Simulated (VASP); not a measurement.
# SiC (F-43m) in VASP: further runs, part 2 of 2

VASP 6.6.1. The steps go on from the part before.

**3. Single point, LDA**

The input, INCAR:

```
PREC = Accurate
ENCUT = 600
EDIFF = 1E-6
ISMEAR = 0
SIGMA = 0.1
LREAL = False
LASPH = True
NELM = 120
ALGO = Normal
ISIF = 2
LWAVE = False
LCHARG = False
GGA = CA
NBANDS = 16
GGA_COMPAT = False
```

The input, KPOINTS:

```
Automatic mesh
0
Gamma
  6 4 6
```

The input, POSCAR:

```
SiC
1.0
    3.0611126101      0.0000000000      0.0000000000
    0.0000000000      4.3290669213      0.0000000000
    0.0000000000      0.0000000000      3.0611126101
Si C
2 2
Direct
    0.0000000000      0.0000000000      0.0000000000
    0.5000000000      0.5000000000      0.5000023000
    0.5000000000      0.2500000000      0.0000000000
    1.0000000000      0.7500000000      0.5000023000
```

Potentials or basis: VASP PAW LDA potentials, release 64 (Si, C).

Started as:

```
$ cat potpaw_LDA.64/Si/POTCAR potpaw_LDA.64/C/POTCAR > POTCAR
$ mpirun -np 1 vasp_std > vasp.out
```

OUTCAR:

```text
PREC = Accurate
   ENCUT = 600
   EDIFF = 1E-6
   ISMEAR = 0
   LREAL = False
   LASPH = True
   NELM = 120
   ISIF = 2
   GGA = CA

 ion  position               nearest neighbor table
   1  0.000  0.000  0.000-   4 1.87   3 1.87   3 1.87   4 1.87   2 3.06   2 3.06   2 3.06   2 3.06
                             2 3.06   2 3.06   2 3.06   2 3.06
   2  0.500  0.500  0.500-   3 1.87   4 1.87   4 1.87   3 1.87   1 3.06   1 3.06   1 3.06   1 3.06
                             1 3.06   1 3.06   1 3.06   1 3.06
   3  0.500  0.250  0.000-   2 1.87   1 1.87   1 1.87   2 1.87
   4  0.000  0.750  0.500-   1 1.87   2 1.87   2 1.87   1 1.87

  LATTYP: Found a simple tetragonal cell.
 ALAT       =     3.0611126101
 C/A-ratio  =     1.4142135467

  Lattice vectors:

 A1 = (  -3.0611126101,   0.0000000000,   0.0000000000)
 A2 = (   0.0000000000,   0.0000000000,   3.0611126101)
 A3 = (   0.0000000000,   4.3290669213,   0.0000000000)

Analysis of symmetry for initial positions (statically):
=====================================================================
 Subroutine PRICEL returns following result:

  LATTYP: Found a face centered cubic cell.
[... 193 lines left out ...]
 fundamental gap:      1.2843476417
 Fermi energy:         8.7790959628

 k-point     1 :       0.0000    0.0000    0.0000
  band No.  band energies     occupation
      1      -7.1811      2.00000
      2      -1.9836      2.00000
      3       0.4152      2.00000
      4       5.0602      2.00000
      5       5.0602      2.00000
      6       8.2929      2.00000
[... 433 lines left out ...]
      3       1.0987      2.00000
      4       2.4955      2.00000
      5       2.7034      2.00000
      6       4.6515      2.00000
[... 8 lines left out ...]
     15      20.2417      0.00000
     16      20.3971      0.00000

 [... further k-points ...]

------------------------ aborting loop because EDIFF is reached ----------------------------------------

  FORCE on cell =-STRESS in cart. coord.  units (eV):
  Direction    XX          YY          ZZ          XY          YZ          ZX
  --------------------------------------------------------------------------------------
  -------------------------------------------------------------------------------------
  Total        0.0741226      0.0237537      0.0741226      0.0000000      0.0000000      0.0000000
  in kB        2.9275776      0.9381841      2.9275776      0.0000000      0.0000000      0.0000000
  external PRESSURE =       2.2644464 kB  Pullay stress =       0.0000000 kB

 VOLUME and BASIS-vectors are now :
 -----------------------------------------------------------------------------
  energy-cutoff  :      600.00
  volume of cell :       40.57
      direct lattice vectors                 reciprocal lattice vectors
     3.061112610  0.000000000  0.000000000     0.326678606  0.000000000  0.000000000
     0.000000000  4.329066921  0.000000000     0.000000000  0.230996660  0.000000000
     0.000000000  0.000000000  3.061112610     0.000000000  0.000000000  0.326678606

 POSITION                                       TOTAL-FORCE (eV/Angst)
 -----------------------------------------------------------------------------------
      0.00000      0.00000      0.00000        -0.000000      0.000000     -0.000000
      1.53056      2.16453      1.53056        -0.000000      0.000000     -0.000000
      1.53056      1.08227      0.00000         0.000000     -0.000000      0.000000
      0.00000      3.24680      1.53056         0.000000     -0.000000     -0.000000
 -----------------------------------------------------------------------------------
    total drift:                                0.000000      0.000000     -0.002214

  FREE ENERGIE OF THE ION-ELECTRON SYSTEM (eV)
  ---------------------------------------------------
  free  energy   TOTEN  =       -33.2820382811 eV

  energy  without entropy=      -33.2820382811  energy(sigma->0) =      -33.28203828
```

OSZICAR:

```text
N       E                     dE             d eps       ncg     rms          rms(c)
DAV:   1     0.253169706005E+02    0.25317E+02   -0.77830E+03   960   0.983E+02
DAV:   2    -0.347000983821E+02   -0.60017E+02   -0.54509E+02  1320   0.164E+02
DAV:   3    -0.374559149590E+02   -0.27558E+01   -0.27445E+01  1264   0.327E+01
DAV:   4    -0.374771811160E+02   -0.21266E-01   -0.21263E-01  1160   0.356E+00
DAV:   5    -0.374773935350E+02   -0.21242E-03   -0.21241E-03  1232   0.334E-01    0.131E+01
DAV:   6    -0.334289421454E+02    0.40485E+01   -0.70646E+00  1192   0.165E+01    0.605E+00
DAV:   7    -0.333281776846E+02    0.10076E+00   -0.13067E+00  1272   0.660E+00    0.250E+00
DAV:   8    -0.332877279101E+02    0.40450E-01   -0.72400E-02  1136   0.162E+00    0.680E-01
DAV:   9    -0.332819522422E+02    0.57757E-02   -0.89068E-03  1232   0.644E-01    0.118E-01
DAV:  10    -0.332820353716E+02   -0.83129E-04   -0.78315E-04  1096   0.166E-01    0.658E-02
DAV:  11    -0.332820387424E+02   -0.33708E-05   -0.22690E-05  1288   0.345E-02    0.190E-02
DAV:  12    -0.332820382811E+02    0.46130E-06   -0.50429E-06  1144   0.137E-02
   1 F= -.33282038E+02 E0= -.33282038E+02  d E =-.662890E-13
```

stdout:

```text
POSCAR found type information on POSCAR SiC
 POSCAR found :  2 types and       4 ions
 scaLAPACK will be used
 LDA part: xc-table for (Slater(with rela. corr.)+CA(PZ))
 , standard interpolation
 POSCAR, INCAR and KPOINTS ok, starting setup
 FFT: planning ... GRIDC
 FFT: planning ... GRID_SOFT
 FFT: planning ... GRID
 WAVECAR not read
 entering main loop
```

It took 7 s on 1 thread of Intel Xeon 8481C, shared host; peak memory 0.14 GiB.

What came out:

* Free energy: -33.2820 eV
* Pressure: 0.2 GPa
* Band gap on the k mesh: 1.28 eV

Levels at points of the mesh, in eV from the valence-band top:
```csv
k point,band 5,band 6,band 7,band 8,band 9,band 10,band 11,band 12
"(0.00, 0.00, 0.00)",-3.23,0.00,0.00,0.00,1.28,4.26,6.53,7.33
"(0.50, 0.00, 0.00)",-4.42,-4.42,-1.19,-1.19,5.50,5.50,8.85,8.85
"(0.00, 0.50, 0.00)",-1.96,-1.96,-1.96,-1.96,4.03,4.03,6.33,6.33
"(0.50, 0.50, 0.00)",-1.06,-1.06,-1.06,-1.06,5.57,5.57,7.21,7.21
"(0.50, 0.00, 0.50)",-3.23,-3.23,-3.23,-3.23,1.28,1.28,4.26,4.26
"(0.50, 0.50, 0.50)",-5.11,-5.11,-4.79,-4.79,5.16,5.16,9.52,9.52
```

A k mesh can miss the band edges.
